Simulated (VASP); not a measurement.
## ZnS: single point with PBE

The system is ZnS.

```xyz
36
Lattice="0.0000 -6.6581 6.3046 5.7661 3.3291 6.3046 -5.7661 3.3291 6.3046" Properties=species:S:1:pos:R:3 pbc="T T T"
Zn   -1.9220   -1.1097    6.3063
Zn   -3.8441    2.2194    6.3063
Zn    1.9220   -1.1097    6.3063
Zn    0.0000   -4.4387    6.3063
Zn    0.0000    2.2194    6.3063
Zn    0.0000    2.2194   12.6110
Zn   -1.9220   -1.1097   12.6110
Zn    3.8441    2.2194    6.3063
Zn    1.9220   -1.1097   12.6110
Zn    0.0000   -2.2194    9.4586
Zn   -1.9220    1.1097    9.4586
Zn    3.8441   -2.2194    9.4586
Zn    1.9220    1.1097    3.1540
Zn    1.9220    1.1097    9.4586
Zn   -3.8441   -2.2194    9.4586
Zn    0.0000    4.4387    9.4586
Zn    0.0000   -2.2194    3.1540
Zn   -1.9220    1.1097    3.1540
S    -1.9220   -1.1097    8.6672
S    -3.8441    2.2194    8.6672
S     1.9220   -1.1097    8.6672
S     0.0000   -4.4387    8.6672
S     0.0000    2.2194    8.6672
S     0.0000    2.2194   14.9718
S    -1.9220   -1.1097   14.9718
S     3.8441    2.2194    8.6672
S     1.9220   -1.1097   14.9718
S     0.0000   -2.2194   11.8195
S    -1.9220    1.1097   11.8195
S     3.8441   -2.2194   11.8195
S     1.9220    1.1097    5.5149
S     1.9220    1.1097   11.8195
S    -3.8441   -2.2194   11.8195
S     0.0000    4.4387   11.8195
S     0.0000   -2.2194    5.5149
S    -1.9220    1.1097    5.5149
```

```
Program                : VASP 6.6.1
Task                   : single point
Functional             : PBE
Potentials or basis    : VASP PAW PBE potentials, release 64 (Zn, S)
Cutoff                 : 520 eV
k mesh                 : 2 × 2 × 2, shifted
Occupations            : gaussian, width 0.01 eV
Spin                   : no spin polarisation
Dipole correction      : no
Further INCAR settings : LREAL = Auto; ALGO = Normal; EDIFF = 1e-06; NBANDS = 186
```

- Pressure: 0.1 GPa
- Band gap on the k mesh: 3.12 eV

Levels at points of the mesh, in eV from the valence-band top:
```tsv
k point	band 160	band 161	band 162	band 163	band 164	band 165
(0.25, 0.25, 0.25)	-0.53	0.00	0.00	3.12	3.34	3.82
```

Wall time 7.4 min on 1 thread of Intel(R) Xeon(R) 6975P-C (Granite Rapids) (shared host), peak memory 0.75 GiB.

Caveat: a shifted mesh leaves out Γ, where band edges can lie. A k mesh can miss the band edges.
